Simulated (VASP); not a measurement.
# HfS2 in VASP: single point with LDA

Aim: the single point of HfS2 with LDA.

Everything below comes from runs of VASP 6.6.1. Logs are shortened: lines on timing, memory, paths and dates and some standing lists are left out, and cuts for length are marked.

## (1) The cell of the first run

The cell holds a slab with vacuum, 3 atoms: a = 3.518 Å, b = 3.518 Å, c = 24.520 Å, α = 90.00°, β = 90.00°, γ = 120.00°.

## (2) Single point, LDA

INCAR reads:

```
SYSTEM = HfS2
PREC = Accurate
ENCUT = 400
EDIFF = 1E-6
ISMEAR = 0
SIGMA = 0.04
LREAL = .FALSE.
LASPH = .TRUE.
NELM = 120
ALGO = Normal
ISIF = 2
LWAVE = .FALSE.
LCHARG = .FALSE.
LDIPOL = .TRUE.
IDIPOL = 3
DIPOL = 0.5 0.5 0.638
NBANDS = 18
GGA_COMPAT = .FALSE.
NELMDL = -8
```

KPOINTS reads:

```
Automatic mesh
0
G
  12 12 1
  0 0 0
```

POSCAR reads:

```
HfS2
1.0
    3.5182969816      0.0000000000      0.0000000000
   -1.7591484908      3.0469345642      0.0000000000
    0.0000000000      0.0000000000     24.5200000000
S Hf
2 1
Direct
    0.3333333333      0.6666666667      0.5778465364
    0.0000000000      0.0000000000      0.6972650152
    0.6666666667      0.3333333333      0.6378479363
```

Potentials or basis: VASP PAW LDA potentials, release 64 (S, Hf_pv).

On the command line:

```sh
$ cat potpaw_LDA.64/S/POTCAR potpaw_LDA.64/Hf_pv/POTCAR > POTCAR
$ mpirun -np 1 vasp_std > vasp.out
```

OUTCAR:

```text
SYSTEM = HfS2
   PREC = Accurate
   ENCUT = 400
   EDIFF = 1E-6
   ISMEAR = 0
   LREAL = .FALSE.
   LASPH = .TRUE.
   NELM = 120
   ISIF = 2
   NELMDL = -8

 ion  position               nearest neighbor table
   1  0.333  0.667  0.578-   3 2.51   3 2.51   3 2.51
   2  0.000  0.000  0.697-   3 2.50   3 2.50   3 2.50
   3  0.667  0.333  0.638-   2 2.50   2 2.50   2 2.50   1 2.51   1 2.51   1 2.51

  LATTYP: Found a hexagonal cell.
 ALAT       =     3.5182969816
 C/A-ratio  =     6.9692809130

  Lattice vectors:

 A1 = (   3.5182969816,   0.0000000000,   0.0000000000)
 A2 = (  -1.7591484908,   3.0469345642,   0.0000000000)
 A3 = (   0.0000000000,   0.0000000000,  24.5200000000)

Analysis of symmetry for initial positions (statically):
=====================================================================
 Subroutine PRICEL returns:
 Original cell was already a primitive cell.

 Routine SETGRP: Setting up the symmetry group for a
 hexagonal supercell.

 Subroutine GETGRP returns: Found  6 space group operations
 (whereof  6 operations were pure point group operations)
 out of a pool of 24 trial point group operations.

The static configuration has the point symmetry C_3v.

Analysis of symmetry for dynamics (positions and initial velocities):
=====================================================================
 Subroutine PRICEL returns:
 Original cell was already a primitive cell.

 Routine SETGRP: Setting up the symmetry group for a
 hexagonal supercell.

 Subroutine GETGRP returns: Found  6 space group operations
 (whereof  6 operations were pure point group operations)
 out of a pool of 24 trial point group operations.

The dynamic configuration has the point symmetry C_3v.

 Subroutine INISYM returns: Found  6 space group operations
 (whereof  6 operations are pure point group operations),
 and found     1 'primitive' translations

----------------------------------------------------------------------------------------

                                     Primitive cell

  volume of cell :     262.8549

  direct lattice vectors                    reciprocal lattice vectors
     3.518296982  0.000000000  0.000000000     0.284228422  0.164099356  0.000000000
    -1.759148491  3.046934564  0.000000000     0.000000000  0.328198712  0.000000000
     0.000000000  0.000000000 24.520000000     0.000000000  0.000000000  0.040783034

  length of vectors
     3.518296982  3.518296982 24.520000000     0.328198712  0.328198712  0.040783034

  position of ions in fractional coordinates (direct lattice)
     0.333333333  0.666666667  0.577846536
     0.000000000  0.000000000  0.697265015
     0.666666667  0.333333333  0.637847936

  ion indices of the primitive-cell ions
   primitive index   ion index
                 1           1
                 2           2
                 3           3

----------------------------------------------------------------------------------------

 KPOINTS: Automatic mesh

Automatic generation of k-mesh.
 Grid dimensions read from file:
 generate k-points for:   12   12    1

 Generating k-lattice:

  Cartesian coordinates                     Fractional coordinates (reciprocal lattice)
     0.023685702  0.013674946  0.000000000     0.083333333 -0.000000000  0.000000000
     0.000000000  0.027349893  0.000000000     0.000000000  0.083333333  0.000000000
     0.000000000  0.000000000  0.040783034     0.000000000  0.000000000  1.000000000

  Length of vectors
     0.027349893  0.027349893  0.040783034

  Shift w.r.t. Gamma in fractional coordinates (k-lattice)
     0.000000000  0.000000000  0.000000000

 Subroutine IBZKPT returns following result:
 ===========================================

 Found     19 irreducible k-points:

 Following reciprocal coordinates:
            Coordinates               Weight
  0.000000  0.000000  0.000000      1.000000
  0.083333 -0.000000  0.000000      6.000000
  0.166667 -0.000000  0.000000      6.000000
  0.250000 -0.000000  0.000000      6.000000
  0.333333 -0.000000  0.000000      6.000000
  0.416667 -0.000000  0.000000      6.000000
[... 11 lines left out ...]
  0.333333  0.250000  0.000000     12.000000
  0.333333  0.333333  0.000000      2.000000
   k-points           NKPTS =     19   k-points in BZ     NKDIM =     19   number of bands    NBANDS=     18
   number of dos      NEDOS =    301   number of ions     NIONS =      3
   total plane-waves  NPLWV =  92160
   dimension x,y,z NGX =    24 NGY =   24 NGZ =  160
   dimension x,y,z NGXF=    48 NGYF=   48 NGZF=  320
   ions per type =               2   1
   NGX,Y,Z   is equivalent  to a cutoff of  11.34, 11.34, 10.85 a.u.
   NGXF,Y,Z  is equivalent  to a cutoff of  22.68, 22.68, 21.70 a.u.
 SYSTEM =  HfS2
   PREC   = accura    normal or accurate (medium, high low for compatibility)
   ISTART =      0    job   : 0-new  1-cont  2-samecut
   ICHARG =      2    charge: 1-file 2-atom 10-const
   ISPIN  =      1    spin polarized calculation?
   LNONCOLLINEAR =      F non collinear calculations
   LSORBIT =      F    spin-orbit coupling
   LASPH  =      T    aspherical Exc in radial PAW
   ENCUT  =  400.0 eV  29.40 Ry    5.42 a.u.   5.74  5.74 39.99*2*pi/ulx,y,z
   NELM   =    120;   NELMIN=  2; NELMDL= -8     # of ELM steps
   EDIFF  = 0.1E-05   stopping-criterion for ELM
   LREAL  =      F    real-space projection
   EDIFFG = 0.1E-04   stopping-criterion for IOM
   NSW    =      0    number of steps for IOM
   IBRION =     -1    ionic relax: 0-MD 1-quasi-New 2-CG
   NFREE  =      0    steps in history (QN), initial steepest desc. (CG)
   ISIF   =      2    stress and relaxation
   ISYM   =      2    0-nonsym 1-usesym 2-fastsym
   POTIM  = 0.5000    time-step for ionic-motion
   TEBEG  =    0.0;   TEEND  =   0.0 temperature during run
   PSTRESS=    0.0 pullay stress
   NELECT =      22.0000    total number of electrons
   NUPDOWN=      -1.0000    fix difference up-down
   EMIN   =  10.00;   EMAX   =-10.00  energy-range for DOS
   EFERMI =   0.00;   METHOD = LEGACY
   ISMEAR =     0;   SIGMA  =   0.04  broadening in eV -4-tet -1-fermi 0-gaus
   EFERMI_NEDOS =   21; number of points for ismear=-14 and -15
   IALGO  =     38    algorithm
   IMIX   =      4    mixing-type and parameters
     AMIX     =   0.40;   BMIX     =  1.00
     AMIX_MAG =   1.60;   BMIX_MAG =  1.00
  volume/ion in A,a.u.               =      87.62       591.28
  Fermi-wavevector in a.u.,A,eV,Ry     =   0.716106  1.353243  6.977165  0.512807
  Thomas-Fermi vector in A             =   1.804440
   LORBIT       =      0    0 simple, 1 ext, 2 COOP (PROOUT), +10 PAW based schemes
   GGA     = CA    functional components
   LHFCALC =     F    Hartree Fock is set to
   AEXX    =    0.0000 exact exchange contribution
   IVDW    =     0    specifies the selected vdW correction
   LEPSILON=     F    determine dielectric tensor
   LRPA    =     F    only Hartree local field effects (RPA)
 non-spin polarized calculation
 Gauss-broadening in eV      SIGMA  =   0.04
  energy-cutoff  :      400.00
  volume of cell :      262.85
 maximum number of plane-waves:      4816
 NGX is ok and might be reduce to    24
   NGX = 11   NGY = 11   NGZ = 79

 number of electron      22.0000002 magnetization

 dipolmoment           0.000000      0.000000     -0.002832 electrons x Angstroem

 Free energy of the ion-electron system (eV)
  ---------------------------------------------------
  ext. energy  EPLUGINS =         0.00000000
  ---------------------------------------------------
  free energy    TOTEN  =       -24.72776793 eV

  energy without entropy =      -24.72776793  energy(sigma->0) =      -24.72776793

 E-fermi :  -3.6197     XC(G=0):  -2.8569

 val. band max:       -3.8818192740   @ k =   0.0000   0.0000   0.0000
 cond. band min:      -3.0733514459   @ k =   0.5000  -0.0000   0.0000
 fundamental gap:      0.8084678281
 Fermi energy:        -3.6196679710

 k-point     1 :       0.0000    0.0000    0.0000
  band No.  band energies     occupation
      1     -34.3335      2.00000
      2     -34.1937      2.00000
      3     -34.1937      2.00000
      4     -17.0948      2.00000
      5     -15.5816      2.00000
      6      -8.4700      2.00000
[... 10 lines left out ...]
     17       1.8087      0.00000
     18       1.9620      0.00000

 k-point     2 :       0.0833   -0.0000    0.0000
  band No.  band energies     occupation
      1     -34.3297      2.00000
      2     -34.2130      2.00000
      3     -34.1979      2.00000
      4     -17.0015      2.00000
      5     -15.5846      2.00000
      6      -8.3649      2.00000
[... 10 lines left out ...]
     17       1.7680      0.00000
     18       2.1619      0.00000

 k-point     3 :       0.1667   -0.0000    0.0000
  band No.  band energies     occupation
      1     -34.3193      2.00000
      2     -34.2652      2.00000
      3     -34.2096      2.00000
      4     -16.7389      2.00000
      5     -15.5914      2.00000
      6      -8.0781      2.00000
[... 10 lines left out ...]
     17       2.2778      0.00000
     18       2.6201      0.00000

 k-point     4 :       0.2500   -0.0000    0.0000
  band No.  band energies     occupation
      1     -34.3364      2.00000
      2     -34.3042      2.00000
      3     -34.2255      2.00000
      4     -16.3653      2.00000
      5     -15.5892      2.00000
      6      -7.8612      2.00000
[... 270 lines left out ...]
      4     -15.5684      2.00000
      5     -15.5091      2.00000
      6      -8.2286      2.00000
[... 10 lines left out ...]
     17       3.9459      0.00000
     18       4.1762      0.00000

 k-point    18 :       0.3333    0.2500    0.0000
  band No.  band energies     occupation
      1     -34.4223      2.00000
      2     -34.3412      2.00000
      3     -34.2706      2.00000
      4     -15.5407      2.00000
      5     -15.3530      2.00000
      6      -8.3289      2.00000
[... 10 lines left out ...]
     17       3.9824      0.00000
     18       4.3644      0.00000

 k-point    19 :       0.3333    0.3333    0.0000
  band No.  band energies     occupation
      1     -34.3880      2.00000
      2     -34.3869      2.00000
      3     -34.2688      2.00000
      4     -15.4427      2.00000
      5     -15.3868      2.00000
      6      -7.9413      2.00000
[... 10 lines left out ...]
     17       4.0026      0.00000
     18       5.1271      0.00000

------------------------ aborting loop because EDIFF is reached ----------------------------------------

 vacuum level on the upper side and lower side of the slab       (xc-potential included)        -0.036         0.011

  FORCE on cell =-STRESS in cart. coord.  units (eV):
  Direction    XX          YY          ZZ          XY          YZ          ZX
  --------------------------------------------------------------------------------------
  -------------------------------------------------------------------------------------
  Total        0.7298068      0.7298068     -0.3049036      0.0000000     -0.0000000     -0.0000000
  in kB        4.4483855      4.4483855     -1.8584765      0.0000000     -0.0000000     -0.0000000
  external PRESSURE =       2.3460982 kB  Pullay stress =       0.0000000 kB

 VOLUME and BASIS-vectors are now :
 -----------------------------------------------------------------------------
  energy-cutoff  :      400.00
  volume of cell :      262.85
      direct lattice vectors                 reciprocal lattice vectors
     3.518296982  0.000000000  0.000000000     0.284228422  0.164099356  0.000000000
    -1.759148491  3.046934564  0.000000000     0.000000000  0.328198712  0.000000000
     0.000000000  0.000000000 24.520000000     0.000000000  0.000000000  0.040783034

 POSITION                                       TOTAL-FORCE (eV/Angst)
 -----------------------------------------------------------------------------------
     -0.00000      2.03129     14.16880         0.000000     -0.000000      0.164133
      0.00000      0.00000     17.09694         0.000000      0.000000     -0.026234
      1.75915      1.01564     15.64003         0.000000      0.000000     -0.137899
 -----------------------------------------------------------------------------------
    total drift:                                0.000000     -0.000000     -0.000201

  FREE ENERGIE OF THE ION-ELECTRON SYSTEM (eV)
  ---------------------------------------------------
  free  energy   TOTEN  =       -24.7277679296 eV

  energy  without entropy=      -24.7277679296  energy(sigma->0) =      -24.72776793

 vacuum level on the upper side and lower side of the slab         2.323         2.372
```

Wall time 83 s (1 thread of Intel Xeon 8481C, shared host); peak memory 0.25 GiB.

What came out:

| Item | Value |
| --- | --- |
| Free energy | -24.7278 eV |
| Largest force | 0.164 eV/Å |
| Band gap on the k mesh | 0.81 eV (least direct gap 1.86 eV) |

Forces in eV/Å, atoms in the order of the input:
```
S    0.000  0.000  0.164
S    0.000  0.000 -0.026
Hf   0.000  0.000 -0.138
```

Caveat: spin-orbit coupling is left out, which moves the levels of the heavy elements.
